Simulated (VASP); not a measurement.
# AlB3P4 (P6/mmm) in VASP: single point with PBE

Aim: the single point of AlB3P4 with PBE.

All numbers are computed with VASP 6.6.1; they aren't measurements. Logs are shortened: lines on timing, memory, paths and dates and some standing lists are left out, and cuts for length are marked.

**1. The cell of the first run**

Symmetry: P6/mmm, No. 191, hexagonal system. The conventional cell has a = 6.168 Å, b = 6.168 Å, c = 4.753 Å, α = 90.00°, β = 90.00°, γ = 120.00°. Al (site symmetry 6/mmm) has 6 B at 3.08 Å and 6 P at 3.56 Å within 4.1 Å. Within 2.4 Å of B (site symmetry mmm) lie 2 P at 1.78 Å. Within 3.1 Å of P (site symmetry -6m2) lie 2 P at 2.38 Å and 6 B at 2.97 Å. Within 2.4 Å of P (site symmetry -6m2) lie 3 B at 1.78 Å and 2 P at 2.38 Å.

The cell was generated, and may not be a known phase.

**2. Single point, PBE**

INCAR

```
  PREC = Accurate
  ENCUT = 500
  EDIFF = 1E-6
  ISMEAR = 0
  SIGMA = 0.2
  LREAL = F
  LASPH = T
  NELM = 120
  ALGO = Normal
  ISIF = 2
  LWAVE = F
  LCHARG = F
  GGA = PE
  NBANDS = 26
  GGA_COMPAT = F
```

KPOINTS

```
Automatic mesh
0
Gamma
  4 4 3
```

POSCAR

```
AlB3P4
1.0
    6.1682984162      0.0000000000      0.0000000000
   -3.0841492081      5.3419031266      0.0000000000
    0.0000000000      0.0000000000      4.7529605336
Al B P
1 3 4
Direct
    0.3333333333      0.6666666667      0.5000000000
    0.8333338103      0.1666661897      0.5000000000
    0.8333338103      0.6666676205      0.5000000000
    0.3333323795      0.1666661897      0.5000000000
    0.0000000000      0.0000000000      0.0000000000
    0.0000000000      0.0000000000      0.5000000000
    0.6666666667      0.3333333333      0.0000000000
    0.6666666667      0.3333333333      0.5000000000
```

Potentials or basis: VASP PAW PBE potentials, release 64 (Al, B, P).

On the command line:

```
$ cat potpaw_PBE.64/Al/POTCAR potpaw_PBE.64/B/POTCAR potpaw_PBE.64/P/POTCAR > POTCAR
$ mpirun -np 1 vasp_std > vasp.out
```

OUTCAR:

```text
PREC = Accurate
   ENCUT = 500
   EDIFF = 1E-6
   ISMEAR = 0
   LREAL = F
   LASPH = T
   NELM = 120
   ISIF = 2
   GGA = PE

 ion  position               nearest neighbor table
   1  0.333  0.667  0.500-
   2  0.833  0.167  0.500-   6 1.78   8 1.78
   3  0.833  0.667  0.500-   6 1.78   8 1.78
   4  0.333  0.167  0.500-   6 1.78   8 1.78
   5  0.000  0.000  0.000-   6 2.38   6 2.38
   6  0.000  0.000  0.500-   2 1.78   4 1.78   3 1.78   5 2.38   5 2.38
   7  0.667  0.333  0.000-   8 2.38   8 2.38
   8  0.667  0.333  0.500-   2 1.78   4 1.78   3 1.78   7 2.38   7 2.38

  LATTYP: Found a hexagonal cell.
 ALAT       =     6.1682984162
 C/A-ratio  =     0.7705464640

  Lattice vectors:

 A1 = (   6.1682984162,   0.0000000000,   0.0000000000)
 A2 = (  -3.0841492081,   5.3419031266,   0.0000000000)
 A3 = (   0.0000000000,   0.0000000000,   4.7529605336)

Analysis of symmetry for initial positions (statically):
=====================================================================
 Subroutine PRICEL returns:
 Original cell was already a primitive cell.

 Routine SETGRP: Setting up the symmetry group for a
 hexagonal supercell.

 Subroutine GETGRP returns: Found 24 space group operations
 (whereof 12 operations were pure point group operations)
 out of a pool of 24 trial point group operations.

The static configuration has the point symmetry D_3h.
 The point group associated with its full space group is D_6h.

Analysis of symmetry for dynamics (positions and initial velocities):
=====================================================================
 Subroutine PRICEL returns:
 Original cell was already a primitive cell.

 Routine SETGRP: Setting up the symmetry group for a
 hexagonal supercell.

 Subroutine GETGRP returns: Found 24 space group operations
 (whereof 12 operations were pure point group operations)
 out of a pool of 24 trial point group operations.

The dynamic configuration has the point symmetry D_3h.
 The point group associated with its full space group is D_6h.

 Subroutine INISYM returns: Found 24 space group operations
 (whereof 12 operations are pure point group operations),
 and found     1 'primitive' translations

----------------------------------------------------------------------------------------

                                     Primitive cell

  volume of cell :     156.6122

  direct lattice vectors                    reciprocal lattice vectors
     6.168298416  0.000000000  0.000000000     0.162119264  0.093599601  0.000000000
    -3.084149208  5.341903127  0.000000000     0.000000000  0.187199202  0.000000000
     0.000000000  0.000000000  4.752960534     0.000000000  0.000000000  0.210395183

  length of vectors
     6.168298416  6.168298416  4.752960534     0.187199202  0.187199202  0.210395183

  position of ions in fractional coordinates (direct lattice)
     0.333333333  0.666666667  0.500000000
     0.833333810  0.166666190  0.500000000
     0.833333810  0.666667621  0.500000000
     0.333332379  0.166666190  0.500000000
     0.000000000  0.000000000  0.000000000
     0.000000000  0.000000000  0.500000000
     0.666666667  0.333333333  0.000000000
     0.666666667  0.333333333  0.500000000

  ion indices of the primitive-cell ions
   primitive index   ion index
                 1           1
                 2           2
                 3           3
                 4           4
                 5           5
                 6           6
                 7           7
                 8           8

----------------------------------------------------------------------------------------

 KPOINTS: Automatic mesh

Automatic generation of k-mesh.
 Grid dimensions read from file:
 generate k-points for:    4    4    3

 Generating k-lattice:

  Cartesian coordinates                     Fractional coordinates (reciprocal lattice)
     0.040529816  0.023399900  0.000000000     0.250000000  0.000000000  0.000000000
     0.000000000  0.046799800  0.000000000     0.000000000  0.250000000  0.000000000
     0.000000000  0.000000000  0.070131728     0.000000000  0.000000000  0.333333333

  Length of vectors
     0.046799800  0.046799800  0.070131728

  Shift w.r.t. Gamma in fractional coordinates (k-lattice)
     0.000000000  0.000000000  0.000000000

 Subroutine IBZKPT returns following result:
 ===========================================

 Found      8 irreducible k-points:

 Following reciprocal coordinates:
            Coordinates               Weight
  0.000000  0.000000  0.000000      1.000000
  0.250000  0.000000  0.000000      6.000000
  0.500000  0.000000  0.000000      3.000000
  0.250000  0.250000  0.000000      6.000000
  0.000000  0.000000  0.333333      2.000000
  0.250000  0.000000  0.333333     12.000000
  0.500000  0.000000  0.333333      6.000000
  0.250000  0.250000  0.333333     12.000000
   k-points           NKPTS =      8   k-points in BZ     NKDIM =      8   number of bands    NBANDS=     26
   number of dos      NEDOS =    301   number of ions     NIONS =      8
   total plane-waves  NPLWV =  82944
   dimension x,y,z NGX =    48 NGY =   48 NGZ =   36
   dimension x,y,z NGXF=    96 NGYF=   96 NGZF=   72
   ions per type =               1   3   4
   NGX,Y,Z   is equivalent  to a cutoff of  12.94, 12.94, 12.59 a.u.
   NGXF,Y,Z  is equivalent  to a cutoff of  25.87, 25.87, 25.18 a.u.
 SYSTEM =  unknown system
   PREC   = accura    normal or accurate (medium, high low for compatibility)
   ISTART =      0    job   : 0-new  1-cont  2-samecut
   ICHARG =      2    charge: 1-file 2-atom 10-const
   ISPIN  =      1    spin polarized calculation?
   LNONCOLLINEAR =      F non collinear calculations
   LSORBIT =      F    spin-orbit coupling
   LASPH  =      T    aspherical Exc in radial PAW
   ENCUT  =  500.0 eV  36.75 Ry    6.06 a.u.  11.25 11.25  8.67*2*pi/ulx,y,z
   NELM   =    120;   NELMIN=  2; NELMDL= -5     # of ELM steps
   EDIFF  = 0.1E-05   stopping-criterion for ELM
   LREAL  =      F    real-space projection
   EDIFFG = 0.1E-04   stopping-criterion for IOM
   NSW    =      0    number of steps for IOM
   IBRION =     -1    ionic relax: 0-MD 1-quasi-New 2-CG
   NFREE  =      0    steps in history (QN), initial steepest desc. (CG)
   ISIF   =      2    stress and relaxation
   ISYM   =      2    0-nonsym 1-usesym 2-fastsym
   POTIM  = 0.5000    time-step for ionic-motion
   TEBEG  =    0.0;   TEEND  =   0.0 temperature during run
   PSTRESS=    0.0 pullay stress
   NELECT =      32.0000    total number of electrons
   NUPDOWN=      -1.0000    fix difference up-down
   EMIN   =  10.00;   EMAX   =-10.00  energy-range for DOS
   EFERMI =   0.00;   METHOD = LEGACY
   ISMEAR =     0;   SIGMA  =   0.20  broadening in eV -4-tet -1-fermi 0-gaus
   EFERMI_NEDOS =   21; number of points for ismear=-14 and -15
   IALGO  =     38    algorithm
   IMIX   =      4    mixing-type and parameters
     AMIX     =   0.40;   BMIX     =  1.00
     AMIX_MAG =   1.60;   BMIX_MAG =  1.00
  volume/ion in A,a.u.               =      19.58       132.11
  Fermi-wavevector in a.u.,A,eV,Ry     =   0.964235  1.822140 12.650009  0.929749
  Thomas-Fermi vector in A             =   2.093849
   LORBIT       =      0    0 simple, 1 ext, 2 COOP (PROOUT), +10 PAW based schemes
   GGA     = PE    functional components
   LHFCALC =     F    Hartree Fock is set to
   AEXX    =    0.0000 exact exchange contribution
   IVDW    =     0    specifies the selected vdW correction
   LEPSILON=     F    determine dielectric tensor
   LRPA    =     F    only Hartree local field effects (RPA)
 non-spin polarized calculation
 Gauss-broadening in eV      SIGMA  =   0.20
  energy-cutoff  :      500.00
  volume of cell :      156.61
 maximum number of plane-waves:      4001
 NGX is ok and might be reduce to    48

 number of electron      31.9999998 magnetization

 Free energy of the ion-electron system (eV)
  ---------------------------------------------------
  ext. energy  EPLUGINS =         0.00000000
  ---------------------------------------------------
  free energy    TOTEN  =       -35.48614657 eV

  energy without entropy =      -35.39474299  energy(sigma->0) =      -35.44044478

 E-fermi :   3.5653     XC(G=0):  -8.8580

 val. band max:        3.4665087174   @ k =   0.2500   0.2500   0.3333
 cond. band min:       3.5685091165   @ k =   0.2500   0.0000   0.3333
 fundamental gap:      0.1020003991
 Fermi energy:         3.5652822343

 k-point     1 :       0.0000    0.0000    0.0000
  band No.  band energies     occupation
      1     -11.0796      2.00000
      2      -9.9232      2.00000
      3      -4.9079      2.00000
      4      -4.9079      2.00000
      5      -4.8995      2.00000
      6      -3.9863      2.00000
[... 18 lines left out ...]
     25       8.5478      0.00000
     26       8.8723      0.00000

 k-point     2 :       0.2500    0.0000    0.0000
  band No.  band energies     occupation
      1     -10.9579      2.00000
      2     -10.1090      2.00000
      3      -5.0089      2.00000
      4      -4.8082      2.00000
      5      -4.7076      2.00000
      6      -4.0923      2.00000
[... 18 lines left out ...]
     25       8.5041      0.00000
     26       8.7624      0.00000

 k-point     3 :       0.5000    0.0000    0.0000
  band No.  band energies     occupation
      1     -10.7478      2.00000
      2     -10.3792      2.00000
      3      -5.0965      2.00000
      4      -4.6414      2.00000
      5      -4.6003      2.00000
      6      -4.2092      2.00000
[... 18 lines left out ...]
     25       8.2344      0.00000
     26       8.7459      0.00000

 k-point     4 :       0.2500    0.2500    0.0000
  band No.  band energies     occupation
      1     -10.7498      2.00000
      2     -10.3763      2.00000
      3      -5.2238      2.00000
      4      -4.6455      2.00000
      5      -4.4434      2.00000
      6      -4.0583      2.00000
[... 18 lines left out ...]
     25       9.0841      0.00000
     26       9.5214      0.00000

 k-point     5 :       0.0000    0.0000    0.3333
  band No.  band energies     occupation
      1     -10.7173      2.00000
      2      -9.5529      2.00000
      3      -7.1287      2.00000
      4      -6.0421      2.00000
      5      -4.7598      2.00000
      6      -4.7598      2.00000
[... 18 lines left out ...]
     25       8.7634      0.00000
     26       8.7634      0.00000

 k-point     6 :       0.2500    0.0000    0.3333
  band No.  band energies     occupation
      1     -10.5955      2.00000
      2      -9.7416      2.00000
      3      -7.0119      2.00000
      4      -6.2110      2.00000
      5      -4.8583      2.00000
      6      -4.5339      2.00000
[... 18 lines left out ...]
     25       8.1402      0.00000
     26       8.7163      0.00000

 k-point     7 :       0.5000    0.0000    0.3333
  band No.  band energies     occupation
      1     -10.3847      2.00000
      2     -10.0148      2.00000
      3      -6.8118      2.00000
      4      -6.4603      2.00000
      5      -4.9440      2.00000
      6      -4.3323      2.00000
[... 18 lines left out ...]
     25       7.8991      0.00000
     26       8.2154      0.00000

 k-point     8 :       0.2500    0.2500    0.3333
  band No.  band energies     occupation
      1     -10.3868      2.00000
      2     -10.0116      2.00000
      3      -6.8129      2.00000
      4      -6.4587      2.00000
      5      -5.0660      2.00000
      6      -4.0384      2.00000
[... 18 lines left out ...]
     25       7.6735      0.00000
     26       7.9884      0.00000

------------------------ aborting loop because EDIFF is reached ----------------------------------------

  FORCE on cell =-STRESS in cart. coord.  units (eV):
  Direction    XX          YY          ZZ          XY          YZ          ZX
  --------------------------------------------------------------------------------------
  -------------------------------------------------------------------------------------
  Total       -0.1759760     -0.1759760     -0.1216247      0.0000000      0.0000000      0.0000000
  in kB       -1.8002733     -1.8002733     -1.2442474      0.0000000      0.0000000      0.0000000
  external PRESSURE =      -1.6149313 kB  Pullay stress =       0.0000000 kB

 VOLUME and BASIS-vectors are now :
 -----------------------------------------------------------------------------
  energy-cutoff  :      500.00
  volume of cell :      156.61
      direct lattice vectors                 reciprocal lattice vectors
     6.168298416  0.000000000  0.000000000     0.162119264  0.093599601  0.000000000
    -3.084149208  5.341903127  0.000000000     0.000000000  0.187199202  0.000000000
     0.000000000  0.000000000  4.752960534     0.000000000  0.000000000  0.210395183

 POSITION                                       TOTAL-FORCE (eV/Angst)
 -----------------------------------------------------------------------------------
     -0.00000      3.56127      2.37648        -0.000000      0.000000     -0.000000
      4.62623      0.89031      2.37648         0.000000      0.000000     -0.000000
      3.08415      3.56127      2.37648        -0.000000     -0.000000      0.000000
      1.54207      0.89031      2.37648        -0.000000      0.000000      0.000000
      0.00000      0.00000      0.00000        -0.000000      0.000000     -0.000000
      0.00000      0.00000      2.37648        -0.000000      0.000000     -0.000000
      3.08415      1.78063      0.00000        -0.000000      0.000000     -0.000000
      3.08415      1.78063      2.37648        -0.000000      0.000000     -0.000000
 -----------------------------------------------------------------------------------
    total drift:                               -0.000000      0.000000      0.000000

  FREE ENERGIE OF THE ION-ELECTRON SYSTEM (eV)
  ---------------------------------------------------
  free  energy   TOTEN  =       -35.4861465720 eV

  energy  without entropy=      -35.3947429907  energy(sigma->0) =      -35.44044478
```

Run time: 79 s. Hardware: 1 thread of AMD EPYC, shared host; peak memory 0.24 GiB.

Results:

* Free energy: -35.4861 eV
* Pressure: -0.2 GPa
* Band gap on the k mesh: zero (bands 16 and 17 overlap by 0.47 eV)

Caveat: the k points lie up to 0.44 Å⁻¹ apart; semilocal functionals underestimate gaps, and a narrow one can read as zero.

The gap in the log of VASP goes by the Fermi energy; the results here count the filled bands.